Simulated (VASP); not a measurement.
# Mg4HO4 (a cell with a defect) in VASP: further runs

Mg4HO4 (a cell with a defect) is run at these levels: LDA; tasks: single point.

All numbers are computed with VASP 6.6.1; they aren't measurements. Logs are shortened: lines on timing, memory, paths and dates and some standing lists are left out, and cuts for length are marked.

## Step 1: The cell of the first run

The cell holds a defect, 9 atoms: a = 5.964 Å, b = 5.964 Å, c = 2.982 Å, α = 60.00°, β = 60.00°, γ = 60.00°.

## Step 2: Single point, LDA

INCAR

```
SYSTEM = Mg4HO4
ALGO = Normal
EDIFF = 1E-6
ENCUT = 520
GGA_COMPAT = .False.
ISIF = 2
ISMEAR = -1
LASPH = .True.
LCHARG = .False.
LREAL = .False.
LWAVE = .False.
NBANDS = 26
NELM = 120
PREC = Accurate
SIGMA = 0.1
```

KPOINTS

```
k-points
0
Gamma
  4 4 4
  0 0 0
```

POSCAR

```
Mg4HO4
1.0
    0.0000000000      4.2170000000      4.2170000000
    4.2170000000      0.0000000000      4.2170000000
    2.1085000000      2.1085000000      0.0000000000
Mg O H
4 4 1
Direct
    0.0000000000      0.0000000000      0.0000000000
    0.0000000000      0.5000000000      0.0000000000
    0.5000000000      0.0000000000      0.0000000000
    0.5000000000      0.5000000000      0.0000000000
    0.2500000000      0.2500000000      0.5000000000
    0.2500000000      0.7500000000      0.5000000000
    0.7500000000      0.2500000000      0.5000000000
    0.7500000000      0.7500000000      0.5000000000
   -0.0884966801     -0.0884966801      0.6769933602
```

Potentials or basis: VASP PAW LDA potentials, release 64 (Mg, O, H).

Launch:

```sh
> cat potpaw_LDA.64/Mg/POTCAR potpaw_LDA.64/O/POTCAR potpaw_LDA.64/H/POTCAR > POTCAR
> mpirun -np 1 vasp_std > vasp.out
```

OUTCAR:

```text
SYSTEM = Mg4HO4
   EDIFF = 1E-6
   ENCUT = 520
   ISIF = 2
   ISMEAR = -1
   LASPH = .True.
   LREAL = .False.
   NELM = 120
   PREC = Accurate

 ion  position               nearest neighbor table
   1  0.000  0.000  0.000-   9 1.67   9 1.67   7 2.11   8 2.11   6 2.11   5 2.11   6 2.11   7 2.11
                             3 2.98   2 2.98   3 2.98   2 2.98   2 2.98   2 2.98   4 2.98   3 2.98
   2  0.000  0.500  0.000-   9 2.02   7 2.11   8 2.11   5 2.11   5 2.11   6 2.11   8 2.11   4 2.98
                             1 2.98   4 2.98   1 2.98   1 2.98   1 2.98   3 2.98   4 2.98   3 2.98
   3  0.500  0.000  0.000-   9 2.02   6 2.11   8 2.11   5 2.11   5 2.11   7 2.11   8 2.11   4 2.98
                             1 2.98   4 2.98   1 2.98   4 2.98   2 2.98   4 2.98   1 2.98   1 2.98
   4  0.500  0.500  0.000-   5 2.11   6 2.11   7 2.11   6 2.11   7 2.11   8 2.11   3 2.98   3 2.98
                             2 2.98   2 2.98   3 2.98   1 2.98   3 2.98   2 2.98   1 2.98   2 2.98
   5  0.250  0.250  0.500-   1 2.11   2 2.11   3 2.11   2 2.11   3 2.11   4 2.11
   6  0.250  0.750  0.500-   1 2.11   2 2.11   4 2.11   1 2.11   3 2.11   4 2.11
   7  0.750  0.250  0.500-   1 2.11   3 2.11   4 2.11   1 2.11   2 2.11   4 2.11
   8  0.750  0.750  0.500-   2 2.11   3 2.11   4 2.11   1 2.11   2 2.11   3 2.11
   9  0.912  0.912  0.677-   1 1.67   1 1.67   3 2.02   2 2.02

  LATTYP: Found a base centered orthorhombic cell.
 ALAT       =     5.9637385925
 B/A-ratio  =     1.4142135624
 C/A-ratio  =     0.5000000000

  Lattice vectors:

 A1 = (  -2.1085000000,   2.1085000000,  -4.2170000000)
 A2 = (  -2.1085000000,   2.1085000000,   4.2170000000)
 A3 = (   2.1085000000,   2.1085000000,   0.0000000000)

Analysis of symmetry for initial positions (statically):
=====================================================================
 Subroutine PRICEL returns:
 Original cell was already a primitive cell.

 Routine SETGRP: Setting up the symmetry group for a
 base centered orthorhombic supercell.

 Subroutine GETGRP returns: Found  4 space group operations
 (whereof  4 operations were pure point group operations)
 out of a pool of  8 trial point group operations.

The static configuration has the point symmetry C_2v.

Analysis of symmetry for dynamics (positions and initial velocities):
=====================================================================
 Subroutine PRICEL returns:
 Original cell was already a primitive cell.

 Routine SETGRP: Setting up the symmetry group for a
 base centered orthorhombic supercell.

 Subroutine GETGRP returns: Found  4 space group operations
 (whereof  4 operations were pure point group operations)
 out of a pool of  8 trial point group operations.

The dynamic configuration has the point symmetry C_2v.

 Subroutine INISYM returns: Found  4 space group operations
 (whereof  4 operations are pure point group operations),
 and found     1 'primitive' translations

----------------------------------------------------------------------------------------

                                     Primitive cell

  volume of cell :      74.9913

  direct lattice vectors                    reciprocal lattice vectors
     0.000000000  4.217000000  4.217000000    -0.118567702  0.118567702  0.118567702
     4.217000000  0.000000000  4.217000000     0.118567702 -0.118567702  0.118567702
     2.108500000  2.108500000  0.000000000     0.237135404  0.237135404 -0.237135404

  length of vectors
     5.963738593  5.963738593  2.981869296     0.205365284  0.205365284  0.410730569

  position of ions in fractional coordinates (direct lattice)
     0.000000000  0.000000000  0.000000000
     0.000000000  0.500000000  0.000000000
     0.500000000  0.000000000  0.000000000
     0.500000000  0.500000000  0.000000000
     0.250000000  0.250000000  0.500000000
     0.250000000  0.750000000  0.500000000
     0.750000000  0.250000000  0.500000000
     0.750000000  0.750000000  0.500000000
     0.911503320  0.911503320  0.676993360

  ion indices of the primitive-cell ions
   primitive index   ion index
                 1           1
                 2           2
                 3           3
                 4           4
                 5           5
                 6           6
                 7           7
                 8           8
                 9           9

----------------------------------------------------------------------------------------

 KPOINTS: k-points

Automatic generation of k-mesh.
 Grid dimensions read from file:
 generate k-points for:    4    4    4

 Generating k-lattice:

  Cartesian coordinates                     Fractional coordinates (reciprocal lattice)
    -0.029641926  0.029641926  0.029641926     0.250000000  0.000000000  0.000000000
     0.029641926 -0.029641926  0.029641926     0.000000000  0.250000000  0.000000000
     0.059283851  0.059283851 -0.059283851     0.000000000  0.000000000  0.250000000

  Length of vectors
     0.051341321  0.051341321  0.102682642

  Shift w.r.t. Gamma in fractional coordinates (k-lattice)
     0.000000000  0.000000000  0.000000000

 Subroutine IBZKPT returns following result:
 ===========================================

 Found     21 irreducible k-points:

 Following reciprocal coordinates:
            Coordinates               Weight
  0.000000  0.000000  0.000000      1.000000
  0.250000  0.000000  0.000000      4.000000
  0.500000  0.000000  0.000000      2.000000
  0.250000  0.250000  0.000000      2.000000
  0.500000  0.250000  0.000000      4.000000
 -0.250000  0.250000  0.000000      2.000000
[... 13 lines left out ...]
 -0.250000  0.250000  0.500000      2.000000
  0.500000  0.500000  0.500000      1.000000
   k-points           NKPTS =     21   k-points in BZ     NKDIM =     21   number of bands    NBANDS=     26
   number of dos      NEDOS =    301   number of ions     NIONS =      9
   total plane-waves  NPLWV =  55296
   dimension x,y,z NGX =    48 NGY =   48 NGZ =   24
   dimension x,y,z NGXF=    96 NGYF=   96 NGZF=   48
   ions per type =               4   4   1
   NGX,Y,Z   is equivalent  to a cutoff of  13.38, 13.38, 13.38 a.u.
   NGXF,Y,Z  is equivalent  to a cutoff of  26.76, 26.76, 26.76 a.u.
 SYSTEM =  Mg4HO4
   PREC   = accura    normal or accurate (medium, high low for compatibility)
   ISTART =      0    job   : 0-new  1-cont  2-samecut
   ICHARG =      2    charge: 1-file 2-atom 10-const
   ISPIN  =      1    spin polarized calculation?
   LNONCOLLINEAR =      F non collinear calculations
   LSORBIT =      F    spin-orbit coupling
   LASPH  =      T    aspherical Exc in radial PAW
   ENCUT  =  520.0 eV  38.22 Ry    6.18 a.u.  11.09 11.09  5.54*2*pi/ulx,y,z
   NELM   =    120;   NELMIN=  2; NELMDL= -5     # of ELM steps
   EDIFF  = 0.1E-05   stopping-criterion for ELM
   LREAL  =      F    real-space projection
   EDIFFG = 0.1E-04   stopping-criterion for IOM
   NSW    =      0    number of steps for IOM
   IBRION =     -1    ionic relax: 0-MD 1-quasi-New 2-CG
   NFREE  =      0    steps in history (QN), initial steepest desc. (CG)
   ISIF   =      2    stress and relaxation
   ISYM   =      2    0-nonsym 1-usesym 2-fastsym
   POTIM  = 0.5000    time-step for ionic-motion
   TEBEG  =    0.0;   TEEND  =   0.0 temperature during run
   PSTRESS=    0.0 pullay stress
   NELECT =      33.0000    total number of electrons
   NUPDOWN=      -1.0000    fix difference up-down
   EMIN   =  10.00;   EMAX   =-10.00  energy-range for DOS
   EFERMI =   0.00;   METHOD = LEGACY
   ISMEAR =    -1;   SIGMA  =   0.10  broadening in eV -4-tet -1-fermi 0-gaus
   EFERMI_NEDOS =   21; number of points for ismear=-14 and -15
   IALGO  =     38    algorithm
   IMIX   =      4    mixing-type and parameters
     AMIX     =   0.40;   BMIX     =  1.00
     AMIX_MAG =   1.60;   BMIX_MAG =  1.00
  volume/ion in A,a.u.               =       8.33        56.23
  Fermi-wavevector in a.u.,A,eV,Ry     =   1.245210  2.353105 21.096480  1.550548
  Thomas-Fermi vector in A             =   2.379442
   LORBIT       =      0    0 simple, 1 ext, 2 COOP (PROOUT), +10 PAW based schemes
   GGA     = CA    functional components
   LHFCALC =     F    Hartree Fock is set to
   AEXX    =    0.0000 exact exchange contribution
   IVDW    =     0    specifies the selected vdW correction
   LEPSILON=     F    determine dielectric tensor
   LRPA    =     F    only Hartree local field effects (RPA)
 non-spin polarized calculation
  energy-cutoff  :      520.00
  volume of cell :       74.99
 maximum number of plane-waves:      2037
 NGX is ok and might be reduce to    48

 number of electron      33.0000019 magnetization

 Free energy of the ion-electron system (eV)
  ---------------------------------------------------
  ext. energy  EPLUGINS =         0.00000000
  ---------------------------------------------------
  free energy    TOTEN  =       -52.89420710 eV

  energy without entropy =      -52.82834591  energy(sigma->0) =      -52.86127651

 E-fermi :   7.3026     XC(G=0): -11.7432

 val. band max:        7.2528571977   @ k =   0.5000   0.0000   0.0000
 cond. band min:       7.3100516402   @ k =  -0.2500   0.2500   0.0000
 fundamental gap:      0.0571944425
 Fermi energy:         7.3025595289

 k-point     1 :       0.0000    0.0000    0.0000
  band No.  band energies     occupation
      1     -14.2117      2.00000
      2     -12.8931      2.00000
      3     -12.6525      2.00000
      4     -12.4055      2.00000
      5      -3.1011      2.00000
      6      -1.7259      2.00000
[... 18 lines left out ...]
     25      17.8621      0.00000
     26      17.8838      0.00000

 k-point     2 :       0.2500    0.0000    0.0000
  band No.  band energies     occupation
      1     -14.0376      2.00000
      2     -13.0671      2.00000
      3     -12.6877      2.00000
      4     -12.4555      2.00000
      5      -2.7200      2.00000
      6      -1.3273      2.00000
[... 18 lines left out ...]
     25      16.3942      0.00000
[... 521 lines left out ...]
     25      15.3370      0.00000
     26      15.6852      0.00000

 k-point    21 :       0.5000    0.5000    0.5000
  band No.  band energies     occupation
      1     -13.0955      2.00000
      2     -12.6805      2.00000
      3     -12.5744      2.00000
      4     -12.2164      2.00000
      5      -2.0677      2.00000
      6      -0.7137      2.00000
[... 18 lines left out ...]
     25      14.5869      0.00000
     26      14.7761      0.00000

------------------------ aborting loop because EDIFF is reached ----------------------------------------

  FORCE on cell =-STRESS in cart. coord.  units (eV):
  Direction    XX          YY          ZZ          XY          YZ          ZX
  --------------------------------------------------------------------------------------
  -------------------------------------------------------------------------------------
  Total        3.1145519      3.1145519      1.4916372      0.5817419      0.0000000     -0.0000000
  in kB       66.5419234     66.5419234     31.8685999     12.4288260      0.0000000     -0.0000000
  external PRESSURE =      54.9841489 kB  Pullay stress =       0.0000000 kB

 VOLUME and BASIS-vectors are now :
 -----------------------------------------------------------------------------
  energy-cutoff  :      520.00
  volume of cell :       74.99
      direct lattice vectors                 reciprocal lattice vectors
     0.000000000  4.217000000  4.217000000    -0.118567702  0.118567702  0.118567702
     4.217000000  0.000000000  4.217000000     0.118567702 -0.118567702  0.118567702
     2.108500000  2.108500000  0.000000000     0.237135404  0.237135404 -0.237135404

 POSITION                                       TOTAL-FORCE (eV/Angst)
 -----------------------------------------------------------------------------------
      0.00000      0.00000      0.00000        -0.000000      0.000000      1.049094
      2.10850      0.00000      2.10850         0.177386     -0.177386     -0.041136
      0.00000      2.10850      2.10850        -0.177386      0.177386     -0.041136
      2.10850      2.10850      4.21700        -0.000000      0.000000      0.152396
      2.10850      2.10850      2.10850        -0.000000      0.000000     -0.028041
      4.21700      2.10850      4.21700        -1.173486      1.173486      0.843143
      2.10850      4.21700      4.21700         1.173486     -1.173486      0.843143
      4.21700      4.21700      6.32550         0.000000      0.000000     -1.174290
      5.27125      5.27125      7.68762        -0.000000      0.000000     -1.603172
 -----------------------------------------------------------------------------------
    total drift:                               -0.000000     -0.000000      0.000127

  FREE ENERGIE OF THE ION-ELECTRON SYSTEM (eV)
  ---------------------------------------------------
  free  energy   TOTEN  =       -52.8942071046 eV

  energy  without entropy=      -52.8283459101  energy(sigma->0) =      -52.86127651
```

Wall time 50 s (1 thread of Intel Xeon 8481C, shared host); peak memory 0.2 GiB.

Results:

```yaml
Free_energy: -52.8942 eV
Pressure: 5.5 GPa
Largest_force: 1.861 eV/Å
Band_gap_on_the_k_mesh: zero (an odd number of electrons rules out a gap without spin polarisation)
```

Forces on the atoms (eV/Å):
```
Mg   0.000  0.000  1.049
Mg   0.177 -0.177 -0.041
Mg  -0.177  0.177 -0.041
Mg   0.000  0.000  0.152
O    0.000  0.000 -0.028
O   -1.173  1.173  0.843
O    1.173 -1.173  0.843
O    0.000  0.000 -1.174
H    0.000  0.000 -1.603
```

Caveat: the k points lie up to 0.53 Å⁻¹ apart, too coarse for converged energies and pressures of a metal; an odd number of electrons without spin polarisation forces a metal; a magnetic or distorted state may lie lower.

## Step 3: Single point, LDA

INCAR

```
ALGO = Normal ; EDIFF = 1E-6
ENCUT = 520 ; GGA_COMPAT = False
ISIF = 2 ; ISMEAR = -1
LASPH = True ; LCHARG = False
LREAL = False ; LWAVE = False
NBANDS = 26 ; NELM = 120
PREC = Accurate ; SIGMA = 0.1
```

KPOINTS

```
k-points
0
Gamma
  4 4 4
```

Edit POSCAR of step 2 so:

```diff
@@ -16,2 +16,2 @@
     0.7500000000      0.7500000000      0.5000000000
-   -0.0884966801     -0.0884966801      0.6769933602
+   -0.1327449609     -0.1327449609      0.7654899217
```

Potentials or basis: VASP PAW LDA potentials, release 64 (Mg, O, H).

Launch:

```sh
> cat potpaw_LDA.64/Mg/POTCAR potpaw_LDA.64/O/POTCAR potpaw_LDA.64/H/POTCAR > POTCAR
> mpirun -np 1 vasp_std > vasp.out
```

OUTCAR:

```text
EDIFF = 1E-6
   ENCUT = 520
   ISIF = 2
   ISMEAR = -1
   LASPH = True
   LREAL = False
   NELM = 120
   PREC = Accurate

 ion  position               nearest neighbor table
   1  0.000  0.000  0.000-   9 1.86   9 1.86   7 2.11   8 2.11   6 2.11   5 2.11   6 2.11   7 2.11
                             3 2.98   2 2.98   3 2.98   2 2.98   2 2.98   2 2.98   4 2.98   3 2.98
   2  0.000  0.500  0.000-   9 1.79   7 2.11   8 2.11   5 2.11   5 2.11   6 2.11   8 2.11   4 2.98
                             1 2.98   4 2.98   1 2.98   1 2.98   1 2.98   3 2.98   4 2.98   3 2.98
   3  0.500  0.000  0.000-   9 1.79   6 2.11   8 2.11   5 2.11   5 2.11   7 2.11   8 2.11   4 2.98
                             1 2.98   4 2.98   1 2.98   4 2.98   2 2.98   4 2.98   1 2.98   1 2.98
   4  0.500  0.500  0.000-   5 2.11   6 2.11   7 2.11   6 2.11   7 2.11   8 2.11   3 2.98   3 2.98
                             2 2.98   2 2.98   3 2.98   1 2.98   3 2.98   2 2.98   1 2.98   2 2.98
   5  0.250  0.250  0.500-   1 2.11   2 2.11   3 2.11   2 2.11   3 2.11   4 2.11
   6  0.250  0.750  0.500-   1 2.11   2 2.11   4 2.11   1 2.11   3 2.11   4 2.11
   7  0.750  0.250  0.500-   1 2.11   3 2.11   4 2.11   1 2.11   2 2.11   4 2.11
   8  0.750  0.750  0.500-   2 2.11   3 2.11   4 2.11   1 2.11   2 2.11   3 2.11
[... 211 lines left out ...]
      6      -1.7726      2.00000
[... 598 lines left out ...]
     25      14.6352      0.00000
     26      14.7306      0.00000

------------------------ aborting loop because EDIFF is reached ----------------------------------------

  FORCE on cell =-STRESS in cart. coord.  units (eV):
  Direction    XX          YY          ZZ          XY          YZ          ZX
  --------------------------------------------------------------------------------------
  -------------------------------------------------------------------------------------
  Total        2.2460624      2.2460624      1.4522628      0.2151640      0.0000000      0.0000000
  in kB       47.9867781     47.9867781     31.0273721      4.5969453      0.0000000      0.0000000
  external PRESSURE =      42.3336428 kB  Pullay stress =       0.0000000 kB

 VOLUME and BASIS-vectors are now :
 -----------------------------------------------------------------------------
  energy-cutoff  :      520.00
  volume of cell :       74.99
      direct lattice vectors                 reciprocal lattice vectors
     0.000000000  4.217000000  4.217000000    -0.118567702  0.118567702  0.118567702
     4.217000000  0.000000000  4.217000000     0.118567702 -0.118567702  0.118567702
     2.108500000  2.108500000  0.000000000     0.237135404  0.237135404 -0.237135404

 POSITION                                       TOTAL-FORCE (eV/Angst)
 -----------------------------------------------------------------------------------
      0.00000      0.00000      0.00000         0.000000      0.000000      0.418297
      2.10850      0.00000      2.10850        -0.424300      0.424300     -0.339299
      0.00000      2.10850      2.10850         0.424300     -0.424300     -0.339299
      2.10850      2.10850      4.21700         0.000000      0.000000     -0.036219
      2.10850      2.10850      2.10850        -0.000000      0.000000      0.004433
      4.21700      2.10850      4.21700        -0.742684      0.742684      0.741325
      2.10850      4.21700      4.21700         0.742684     -0.742684      0.741325
      4.21700      4.21700      6.32550         0.000000      0.000000     -1.197978
      5.27125      5.27125      7.31443         0.000000      0.000000      0.007414
 -----------------------------------------------------------------------------------
    total drift:                               -0.000000     -0.000000     -0.000089

  FREE ENERGIE OF THE ION-ELECTRON SYSTEM (eV)
  ---------------------------------------------------
  free  energy   TOTEN  =       -53.1993029191 eV

  energy  without entropy=      -53.1383579176  energy(sigma->0) =      -53.16883042
```

It took 46 s on 1 thread of Intel Xeon 8481C, shared host; peak memory 0.2 GiB.

What came out:

* Free energy: -53.1993 eV
* Pressure: 4.2 GPa
* Largest force: 1.286 eV/Å
* Band gap on the k mesh: zero (an odd number of electrons rules out a gap without spin polarisation)

Forces on the atoms (eV/Å):
```
Mg   0.000  0.000  0.418
Mg  -0.424  0.424 -0.339
Mg   0.424 -0.424 -0.339
Mg   0.000  0.000 -0.036
O    0.000  0.000  0.004
O   -0.743  0.743  0.741
O    0.743 -0.743  0.741
O    0.000  0.000 -1.198
H    0.000  0.000  0.007
```

Caveat: the k points lie up to 0.53 Å⁻¹ apart, too coarse for converged energies and pressures of a metal; an odd number of electrons without spin polarisation forces a metal; a magnetic or distorted state may lie lower.

[end of part 1 of 2]

The gap in the log of VASP goes by the Fermi energy; the results here count the filled bands.